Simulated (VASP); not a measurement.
# Pd (Fm-3m) in VASP: notebook

The runs below take Pd through single point, with r2SCAN.

Program: VASP 6.6.1. These are calculated values, not measurements. Logs are shortened: lines on timing, memory, paths and dates and some standing lists are left out, and cuts for length are marked.

### 1 The cell of the first run

It takes space group Fm-3m (No. 225, cubic). The conventional cell has a = 3.370 Å, b = 3.370 Å, c = 3.370 Å, α = 90.00°, β = 90.00°, γ = 90.00°. Pd (site symmetry m-3m) has 12 Pd at 2.38 Å within 3.1 Å.

### 2 Single point, r2SCAN (9.57 Å³/atom)

Input file POSCAR:

```
Pd
1.0
    0.0000000000      1.6848535557      1.6848535557
    1.6848535557      0.0000000000      1.6848535557
    1.6848535557      1.6848535557      0.0000000000
Pd
1
Direct
    0.0000000000      0.0000000000      0.0000000000
```

Input file INCAR.step1:

```
PREC     = Accurate       # precision mode
ENCUT    = 550            # plane-wave cutoff, eV
ISMEAR   = -1             # smearing method
SIGMA    = 0.08           # smearing width, eV
LREAL    = F              # projectors in reciprocal space
LASPH    = T              # aspherical terms in the spheres
NELM     = 120            # most SCF steps
NBANDS   = 11             # bands
GGA      = PE             # functional
ALGO     = Normal         # electronic algorithm
EDIFF    = 1E-5           # SCF threshold, eV
LWAVE    = T              # write WAVECAR
LCHARG   = F              # write CHGCAR
GGA_COMPAT= F
```

Input file INCAR.step2:

```
PREC     = Accurate       # precision mode
ENCUT    = 550            # plane-wave cutoff, eV
EDIFF    = 1E-6           # SCF threshold, eV
ISMEAR   = -1             # smearing method
SIGMA    = 0.08           # smearing width, eV
LREAL    = F              # projectors in reciprocal space
LASPH    = T              # aspherical terms in the spheres
NELM     = 120            # most SCF steps
ALGO     = Normal         # electronic algorithm
ISIF     = 2              # what is computed and relaxed
LWAVE    = F              # write WAVECAR
LCHARG   = F              # write CHGCAR
METAGGA  = R2SCAN         # meta-GGA
LMIXTAU  = T            
NBANDS   = 11             # bands
ISTART   = 1            
GGA_COMPAT= F
```

Input file KPOINTS:

```
regular mesh
0
Gamma
  19 19 19
```

Potentials or basis: VASP PAW PBE potentials, release 64 (Pd).

Launch:

```bash
> cat potpaw_PBE.64/Pd/POTCAR > POTCAR
> cp INCAR.step1 INCAR
> mpirun -np 1 vasp_std > vasp.out
> cp INCAR.step2 INCAR
> mpirun -np 1 vasp_std > vasp.out
```

OUTCAR:

```text
PREC = Accurate
   ENCUT = 550
   EDIFF = 1E-6
   ISMEAR = -1
   LREAL = F
   LASPH = T
   NELM = 120
   ISIF = 2
   METAGGA = R2SCAN
   ISTART = 1

 ion  position               nearest neighbor table
   1  0.000  0.000  0.000-

  LATTYP: Found a face centered cubic cell.
 ALAT       =     3.3697071114

  Lattice vectors:

 A1 = (   0.0000000000,   1.6848535557,   1.6848535557)
 A2 = (   1.6848535557,   0.0000000000,   1.6848535557)
 A3 = (   1.6848535557,   1.6848535557,   0.0000000000)

Analysis of symmetry for initial positions (statically):
=====================================================================
 Subroutine PRICEL returns:
 Original cell was already a primitive cell.

 Routine SETGRP: Setting up the symmetry group for a
 face centered cubic supercell.

 Subroutine GETGRP returns: Found 48 space group operations
 (whereof 48 operations were pure point group operations)
 out of a pool of 48 trial point group operations.

The static configuration has the point symmetry O_h .

Analysis of symmetry for dynamics (positions and initial velocities):
=====================================================================
 Subroutine PRICEL returns:
 Original cell was already a primitive cell.

 Routine SETGRP: Setting up the symmetry group for a
 face centered cubic supercell.

 Subroutine GETGRP returns: Found 48 space group operations
 (whereof 48 operations were pure point group operations)
 out of a pool of 48 trial point group operations.

The dynamic configuration has the point symmetry O_h .

 Subroutine INISYM returns: Found 48 space group operations
 (whereof 48 operations are pure point group operations),
 and found     1 'primitive' translations

----------------------------------------------------------------------------------------

                                     Primitive cell

  volume of cell :       9.5657

  direct lattice vectors                    reciprocal lattice vectors
     0.000000000  1.684853556  1.684853556    -0.296761697  0.296761697  0.296761697
     1.684853556  0.000000000  1.684853556     0.296761697 -0.296761697  0.296761697
     1.684853556  1.684853556  0.000000000     0.296761697  0.296761697 -0.296761697

  length of vectors
     2.382742749  2.382742749  2.382742749     0.514006337  0.514006337  0.514006337

  position of ions in fractional coordinates (direct lattice)
     0.000000000  0.000000000  0.000000000

  ion indices of the primitive-cell ions
   primitive index   ion index
                 1           1

----------------------------------------------------------------------------------------

 KPOINTS: regular mesh

Automatic generation of k-mesh.
 Grid dimensions read from file:
 generate k-points for:   19   19   19

 Generating k-lattice:

  Cartesian coordinates                     Fractional coordinates (reciprocal lattice)
    -0.015619037  0.015619037  0.015619037     0.052631579  0.000000000  0.000000000
     0.015619037 -0.015619037  0.015619037     0.000000000  0.052631579  0.000000000
     0.015619037  0.015619037 -0.015619037     0.000000000  0.000000000  0.052631579

  Length of vectors
     0.027052965  0.027052965  0.027052965

  Shift w.r.t. Gamma in fractional coordinates (k-lattice)
     0.000000000  0.000000000  0.000000000

 Subroutine IBZKPT returns following result:
 ===========================================

 Found    220 irreducible k-points:

 Following reciprocal coordinates:
            Coordinates               Weight
  0.000000  0.000000  0.000000      1.000000
  0.052632  0.000000  0.000000      8.000000
  0.105263  0.000000  0.000000      8.000000
  0.157895  0.000000  0.000000      8.000000
  0.210526  0.000000  0.000000      8.000000
  0.263158  0.000000  0.000000      8.000000
[... 16 lines left out ...]
 -0.315789  0.052632  0.000000     24.000000
 -0.263158  0.052632  0.000000     24.000000
 [... further k-points ...]
   k-points           NKPTS =    220   k-points in BZ     NKDIM =    220   number of bands    NBANDS=     11
   number of dos      NEDOS =    301   number of ions     NIONS =      1
   total plane-waves  NPLWV =   5832
   dimension x,y,z NGX =    18 NGY =   18 NGZ =   18
   dimension x,y,z NGXF=    36 NGYF=   36 NGZF=   36
   ions per type =               1
   NGX,Y,Z   is equivalent  to a cutoff of  12.56, 12.56, 12.56 a.u.
   NGXF,Y,Z  is equivalent  to a cutoff of  25.12, 25.12, 25.12 a.u.
 SYSTEM =  unknown system
   PREC   = accura    normal or accurate (medium, high low for compatibility)
   ISTART =      1    job   : 0-new  1-cont  2-samecut
   ICHARG =      0    charge: 1-file 2-atom 10-const
   ISPIN  =      1    spin polarized calculation?
   LNONCOLLINEAR =      F non collinear calculations
   LSORBIT =      F    spin-orbit coupling
   LASPH  =      T    aspherical Exc in radial PAW
   ENCUT  =  550.0 eV  40.42 Ry    6.36 a.u.   4.56  4.56  4.56*2*pi/ulx,y,z
   NELM   =    120;   NELMIN=  2; NELMDL=  0     # of ELM steps
   EDIFF  = 0.1E-05   stopping-criterion for ELM
   LREAL  =      F    real-space projection
   EDIFFG = 0.1E-04   stopping-criterion for IOM
   NSW    =      0    number of steps for IOM
   IBRION =     -1    ionic relax: 0-MD 1-quasi-New 2-CG
   NFREE  =      0    steps in history (QN), initial steepest desc. (CG)
   ISIF   =      2    stress and relaxation
   ISYM   =      2    0-nonsym 1-usesym 2-fastsym
   POTIM  = 0.5000    time-step for ionic-motion
   TEBEG  =    0.0;   TEEND  =   0.0 temperature during run
   PSTRESS=    0.0 pullay stress
   NELECT =      10.0000    total number of electrons
   NUPDOWN=      -1.0000    fix difference up-down
   EMIN   =  10.00;   EMAX   =-10.00  energy-range for DOS
   EFERMI =   0.00;   METHOD = LEGACY
   ISMEAR =    -1;   SIGMA  =   0.08  broadening in eV -4-tet -1-fermi 0-gaus
   EFERMI_NEDOS =   21; number of points for ismear=-14 and -15
   IALGO  =     38    algorithm
   IMIX   =      4    mixing-type and parameters
     AMIX     =   0.40;   BMIX     =  1.00
     AMIX_MAG =   1.60;   BMIX_MAG =  1.00
  volume/ion in A,a.u.               =       9.57        64.55
  Fermi-wavevector in a.u.,A,eV,Ry     =   1.661509  3.139797 37.560404  2.760612
  Thomas-Fermi vector in A             =   2.748560
   LORBIT       =      0    0 simple, 1 ext, 2 COOP (PROOUT), +10 PAW based schemes
   METAGGA = R2SCAN    functional components
   LHFCALC =     F    Hartree Fock is set to
   AEXX    =    0.0000 exact exchange contribution
   IVDW    =     0    specifies the selected vdW correction
   LEPSILON=     F    determine dielectric tensor
   LRPA    =     F    only Hartree local field effects (RPA)
 non-spin polarized calculation
  energy-cutoff  :      550.00
  volume of cell :        9.57
 maximum number of plane-waves:       295
   NGX =  9   NGY =  9   NGZ =  9

 number of electron       9.9999996 magnetization

 Free energy of the ion-electron system (eV)
  ---------------------------------------------------
  ext. energy  EPLUGINS =         0.00000000
  ---------------------------------------------------
  free energy    TOTEN  =       -20.00480430 eV

  energy without entropy =      -19.97930994  energy(sigma->0) =      -19.99205712

 E-fermi :  19.1230     XC(G=0): -17.5522

 val. band max:       19.1192797123   @ k =  -0.4737   0.2632   0.0526
 cond. band min:      19.1306208468   @ k =   0.4737   0.1053   0.0000
 fundamental gap:      0.0113411345
 Fermi energy:        19.1230369366

 k-point     1 :       0.0000    0.0000    0.0000
  band No.  band energies     occupation
      1       7.8743      2.00000
      2      13.2172      2.00000
      3      13.2172      2.00000
      4      13.2172      2.00000
      5      16.5175      2.00000
      6      16.5175      2.00000
      7      36.0232      0.00000
      8      40.0177      0.00000
      9      43.8721      0.00000
     10      43.8721      0.00000
     11      43.8721      0.00000

 k-point     2 :       0.0526    0.0000    0.0000
  band No.  band energies     occupation
      1       8.0342      2.00000
      2      13.1354      2.00000
      3      13.2862      2.00000
      4      13.2862      2.00000
      5      16.4720      2.00000
      6      16.4720      2.00000
      7      36.2990      0.00000
      8      40.0142      0.00000
      9      43.1092      0.00000
     10      44.1352      0.00000
     11      44.1352      0.00000

 k-point     3 :       0.1053    0.0000    0.0000
  band No.  band energies     occupation
      1       8.4833      2.00000
      2      12.9376      2.00000
      3      13.4692      2.00000
      4      13.4692      2.00000
      5      16.3682      2.00000
      6      16.3682      2.00000
      7      37.0632      0.00000
      8      39.9944      0.00000
      9      41.5223      0.00000
     10      44.9041      0.00000
     11      44.9041      0.00000

 k-point     4 :       0.1579    0.0000    0.0000
  band No.  band energies     occupation
      1       9.1027      2.00000
      2      12.7829      2.00000
      3      13.6838      2.00000
      4      13.6838      2.00000
      5      16.3089      2.00000
      6      16.3089      2.00000
      7      38.0690      0.00000
      8      39.6549      0.00000
      9      40.1871      0.00000
     10      46.1194      0.00000
     11      46.1194      0.00000
[... 239 lines left out ...]
 k-point    22 :      -0.3684    0.0526    0.0000
  band No.  band energies     occupation
      1       9.3317      2.00000
      2      13.1610      2.00000
      3      13.3145      2.00000
      4      16.5988      2.00000
      5      18.0348      2.00000
      6      19.5416      0.01063
      7      33.4484      0.00000
      8      37.1894      0.00000
      9      40.0834      0.00000
     10      45.6602      0.00000
     11      47.2223      0.00000

 k-point    23 :      -0.3158    0.0526    0.0000
  band No.  band energies     occupation
      1       9.5825      2.00000
      2      13.3861      2.00000
      3      13.5204      2.00000
      4      15.3126      2.00000
      5      17.3049      2.00000
      6      18.6340      1.99558
      7      34.7870      0.00000
      8      38.5052      0.00000
      9      40.1026      0.00000
     10      46.8998      0.00000
     11      48.9454      0.00000

 k-point    24 :      -0.2632    0.0526    0.0000
  band No.  band energies     occupation
      1       9.8170      2.00000
      2      13.5453      2.00000
      3      13.7447      2.00000
      4      14.0662      2.00000
      5      16.6017      2.00000
      6      17.8057      2.00000
      7      36.1212      0.00000
      8      39.5405      0.00000
      9      40.1561      0.00000
     10      47.9873      0.00000
     11      48.9589      0.00000

 [... further k-points ...]

------------------------ aborting loop because EDIFF is reached ----------------------------------------

  FORCE on cell =-STRESS in cart. coord.  units (eV):
  Direction    XX          YY          ZZ          XY          YZ          ZX
  --------------------------------------------------------------------------------------
  -------------------------------------------------------------------------------------
  Total       16.4989005     16.4989005     16.4989005      0.0000000      0.0000000     -0.0000000
  in kB     2763.4341020   2763.4341020   2763.4341020      0.0000000      0.0000000     -0.0000000
  external PRESSURE =    2763.4341020 kB  Pullay stress =       0.0000000 kB

 VOLUME and BASIS-vectors are now :
 -----------------------------------------------------------------------------
  energy-cutoff  :      550.00
  volume of cell :        9.57
      direct lattice vectors                 reciprocal lattice vectors
     0.000000000  1.684853556  1.684853556    -0.296761697  0.296761697  0.296761697
     1.684853556  0.000000000  1.684853556     0.296761697 -0.296761697  0.296761697
     1.684853556  1.684853556  0.000000000     0.296761697  0.296761697 -0.296761697

 POSITION                                       TOTAL-FORCE (eV/Angst)
 -----------------------------------------------------------------------------------
      0.00000      0.00000      0.00000         0.000000      0.000000      0.000000
 -----------------------------------------------------------------------------------
    total drift:                                0.000000      0.000000     -0.000000

  FREE ENERGIE OF THE ION-ELECTRON SYSTEM (eV)
  ---------------------------------------------------
  free  energy   TOTEN  =       -20.0048043036 eV

  energy  without entropy=      -19.9793099386  energy(sigma->0) =      -19.99205712
```

Run time: 92 s. Hardware: 1 thread of Intel Xeon (Emerald Rapids), shared host; peak memory 0.15 GiB.

What came out:

```yaml
Free_energy: -20.0048 eV
Pressure: 276.3 GPa
Band_gap_on_the_k_mesh: zero (bands 5 and 6 overlap by 3.44 eV)
```

Levels at points of the mesh, in eV from the Fermi level:
| k point | band 1 | band 2 | band 3 | band 4 | band 5 | band 6 | band 7 | band 8 | band 9 | band 10 |
| --- | --- | --- | --- | --- | --- | --- | --- | --- | --- | --- |
| (0.00, 0.00, 0.00) | -11.25 | -5.91 | -5.91 | -5.91 | -2.61 | -2.61 | 16.90 | 20.89 | 24.75 | 24.75 |

Caveat: the cell stands under pressure; the PAW data sets were made with another functional, which shifts forces and pressure a little.

### 3 Single point, r2SCAN

This run uses another cell than the first one, of 14.95 Å³/atom.

Input file POSCAR:

```
Pd
1.0
    0.0000000000      1.9550993626      1.9550993626
    1.9550993626      0.0000000000      1.9550993626
    1.9550993626      1.9550993626      0.0000000000
Pd
1
Direct
    0.0000000000      0.0000000000      0.0000000000
```

Input file INCAR.step1:

```
SYSTEM = Pd
ALGO     = Normal         ! electronic algorithm
EDIFF    = 1E-5           ! SCF threshold, eV
ENCUT    = 550            ! plane-wave cutoff, eV
GGA      = PE             ! functional
GGA_COMPAT= .False.      
ISMEAR   = -1             ! smearing method
LASPH    = .True.         ! aspherical terms in the spheres
LCHARG   = .False.        ! write CHGCAR
LREAL    = .False.        ! projectors in reciprocal space
LWAVE    = .True.         ! write WAVECAR
NBANDS   = 11             ! bands
NELM     = 120            ! most SCF steps
PREC     = Accurate       ! precision mode
SIGMA    = 0.08           ! smearing width, eV
```

Input file INCAR.step2:

```
SYSTEM = Pd
ALGO     = Normal         ! electronic algorithm
EDIFF    = 1E-6           ! SCF threshold, eV
ENCUT    = 550            ! plane-wave cutoff, eV
GGA_COMPAT= .False.      
ISIF     = 2              ! what is computed and relaxed
ISMEAR   = -1             ! smearing method
ISTART   = 1            
LASPH    = .True.         ! aspherical terms in the spheres
LCHARG   = .False.        ! write CHGCAR
LMIXTAU  = .True.       
LREAL    = .False.        ! projectors in reciprocal space
LWAVE    = .False.        ! write WAVECAR
METAGGA  = R2SCAN         ! meta-GGA
NBANDS   = 11             ! bands
NELM     = 120            ! most SCF steps
PREC     = Accurate       ! precision mode
SIGMA    = 0.08           ! smearing width, eV
```

Input file KPOINTS:

```
k-points
0
Gamma
  19 19 19
  0 0 0
```

Potentials or basis: VASP PAW PBE potentials, release 64 (Pd).

Launch:

```bash
> cat potpaw_PBE.64/Pd/POTCAR > POTCAR
> cp INCAR.step1 INCAR
> mpirun -np 1 vasp_std > vasp.out
> cp INCAR.step2 INCAR
> mpirun -np 1 vasp_std > vasp.out
```

It used 130 s of CPU time on 1 thread of Intel Xeon 8481C, with other jobs on the host.

It converged, with:

```
Free energy            : -22.9677 eV
Pressure               : 0.6 GPa
Band gap on the k mesh : zero (bands 5 and 6 overlap by 1.62 eV)
```

Levels at points of the mesh, in eV from the Fermi level:
```
           k point  band 1  band 2  band 3  band 4  band 5  band 6  band 7  band 8  band 9  band 10
(0.00, 0.00, 0.00)   -7.12   -2.88   -2.88   -2.88   -1.31   -1.31   17.98   22.49   22.89    22.89
```

Caveat: the PAW data sets were made with another functional, which shifts forces and pressure a little.

### 4 Single point, r2SCAN (13.15 Å³/atom)

This run uses another cell than the first one, of 13.15 Å³/atom.

Input file POSCAR:

```
Pd
1.0
    0.0000000000      1.8735403817      1.8735403817
    1.8735403817      0.0000000000      1.8735403817
    1.8735403817      1.8735403817      0.0000000000
Pd
1
Direct
    0.0000000000      0.0000000000      0.0000000000
```

Input file INCAR.step1:

```
SYSTEM = Pd
  PREC = Accurate
  ENCUT = 550
  ISMEAR = -1
  SIGMA = 0.08
  LREAL = .False.
  LASPH = .True.
  NELM = 120
  NBANDS = 11
  GGA = PE
  ALGO = Normal
  EDIFF = 1E-5
  LWAVE = .True.
  LCHARG = .False.
  GGA_COMPAT = .False.
```

Input file INCAR.step2:

```
SYSTEM = Pd
  PREC = Accurate
  ENCUT = 550
  EDIFF = 1E-6
  ISMEAR = -1
  SIGMA = 0.08
  LREAL = .False.
  LASPH = .True.
  NELM = 120
  ALGO = Normal
  ISIF = 2
  LWAVE = .False.
  LCHARG = .True.
  METAGGA = R2SCAN
  LMIXTAU = .True.
  LELF = .True.
  LVHAR = .True.
  NBANDS = 11
  ISTART = 1
  GGA_COMPAT = .False.
```

Input file KPOINTS:

```
regular mesh
0
Gamma
  19 19 19
  0 0 0
```

Launch:

```bash
> cat potpaw_PBE.64/Pd/POTCAR > POTCAR
> cp INCAR.step1 INCAR
> mpirun -np 1 vasp_std > vasp.out
> cp INCAR.step2 INCAR
> mpirun -np 1 vasp_std > vasp.out
```

It took 91 s on 1 thread of Intel Xeon (Emerald Rapids), shared host; peak memory 0.15 GiB.

It converged, with:

| Property | Result |
| --- | --- |
| Free energy | -22.7923 eV |
| Pressure | 34.8 GPa |
| Band gap on the k mesh | zero (bands 5 and 6 overlap by 2.01 eV) |

Levels at points of the mesh, in eV from the Fermi level:
```
           k point  band 3  band 4  band 5  band 6  band 7  band 8
(0.00, 0.00, 0.00)   -3.55   -3.55   -1.59   -1.59   17.99   22.08
```

Caveat: the cell stands under pressure; the PAW data sets were made with another functional, which shifts forces and pressure a little.

(Continued in part 2 of 2.)
